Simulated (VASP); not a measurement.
MgF2: single point with PBE

The system is MgF2.

```
CELL_PARAMETERS angstrom
4.69593 0.00000 0.00000
0.00000 4.70046 0.00000
0.00000 0.00000 3.09290
ATOMIC_POSITIONS crystal
Mg 0.50000 0.50000 0.50000
Mg 0.00000 0.00000 0.00000
F 0.80344 0.19629 0.50000
F 0.19656 0.80371 0.50000
F 0.30344 0.30371 0.00000
F 0.69656 0.69629 0.00000
```

```json
{
 "Program": "VASP 6.6.1",
 "Task": "single point",
 "Functional": "PBE",
 "Potentials or basis": "VASP PAW PBE potentials, release 64 (Mg, F)",
 "Cutoff": "520 eV",
 "k mesh": "6 × 6 × 8",
 "Occupations": "gaussian, width 0.02 eV",
 "Spin": "no spin polarisation",
 "Dipole correction": "no",
 "Further INCAR settings": "ALGO = Normal; EDIFF = 1e-07; NBANDS = 25"
}
```

```yaml
Pressure: -0.8 GPa
Band_gap_on_the_k_mesh: 6.79 eV, direct
```

Stress tensor (GPa, compression positive):
```
-0.77  0.00  0.00
 0.00 -0.81  0.00
 0.00  0.00 -0.87
```

Levels at points of the mesh, in eV from the valence-band top:
```tsv
k point	band 13	band 14	band 15	band 16	band 17	band 18	band 19	band 20
(0.00, 0.00, 0.00)	-0.72	-0.31	-0.31	0.00	6.79	11.95	11.96	13.42
(0.50, 0.00, 0.00)	-0.95	-0.95	-0.36	-0.36	9.15	9.15	13.18	13.18
(0.00, 0.50, 0.00)	-0.95	-0.95	-0.36	-0.36	9.15	9.15	13.18	13.18
(0.50, 0.50, 0.00)	-0.91	-0.91	-0.72	-0.72	10.74	10.74	10.99	10.99
(0.00, 0.00, 0.50)	-1.06	-1.06	-0.80	-0.80	11.47	11.47	14.66	14.66
(0.50, 0.00, 0.50)	-0.70	-0.70	-0.62	-0.62	12.41	12.41	13.01	13.01
(0.00, 0.50, 0.50)	-0.70	-0.70	-0.62	-0.62	12.41	12.41	13.00	13.00
(0.50, 0.50, 0.50)	-0.57	-0.57	-0.47	-0.47	12.81	12.81	13.07	13.07
```

Wall time 60 s on 1 thread of Intel(R) Xeon(R) Platinum 8488C (Sapphire Rapids), with other jobs on the host, peak memory 0.24 GiB.

A k mesh can miss the band edges.
